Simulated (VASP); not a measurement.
Write the native input for VASP 6.6.1 that does the following.

```yaml
Task: single point
Functional: PBE
Potentials_or_basis: VASP PAW PBE potentials, release 64 (Ca_sv, Si, N)
Cutoff: 520 eV
k_mesh: 6 × 6 × 6
Occupations: gaussian, width 0.1 eV
Spin: no spin polarisation
Dipole_correction: no
Further_INCAR_settings: ALGO = Fast; EDIFF = 1e-06; NBANDS = 34
```

The structure of Ca2Si3N3 lies in POSCAR:

```
Ca2Si3N3
1.0
    3.6447927052      2.1043220495      2.8710048972
   -3.6447927052      2.1043220495      2.8710048972
    0.0000000000     -4.2086440989      2.8710048973
Ca Si N
2 3 3
Direct
    0.8149983727      0.8149983727      0.8149983727
    0.1850016273      0.1850016273      0.1850016273
    0.3076527278      0.5000000000      0.6923472722
    0.6923472722      0.3076527278      0.5000000000
    0.5000000000      0.6923472722      0.3076527278
    0.6795274939      0.0000000000      0.3204725061
    0.3204725061      0.6795274939      0.0000000000
    0.0000000000      0.3204725061      0.6795274939
```

These files were run (other wordings do the same):

INCAR

```
SYSTEM = Ca2Si3N3
  ALGO = Fast
  EDIFF = 1E-6
  ENCUT = 520
  GGA = PE
  ISIF = 2
  ISMEAR = 0
  LASPH = .True.
  LCHARG = .False.
  LREAL = .False.
  LWAVE = .False.
  NBANDS = 34
  NELM = 80
  PREC = Accurate
  SIGMA = 0.1
```

KPOINTS

```
k-points
0
Gamma
  6 6 6
  0 0 0
```

Potentials or basis: VASP PAW PBE potentials, release 64 (Ca_sv, Si, N).

Command:

```sh
$ cat potpaw_PBE.64/Ca_sv/POTCAR potpaw_PBE.64/Si/POTCAR potpaw_PBE.64/N/POTCAR > POTCAR
$ mpirun -np 1 vasp_std > vasp.out
```

It gave:

```
Pressure               : -6.4 GPa
Largest force          : 0.010 eV/Å
Band gap on the k mesh : zero (an odd number of electrons rules out a gap without spin polarisation)
```

Caveat: the cell stands under tension; an odd number of electrons without spin polarisation forces a metal; a magnetic or distorted state may lie lower.

It took 3.1 min on 1 thread of Oxide Virtual Turin-like Processor, on a shared host, peak memory 0.27 GiB.
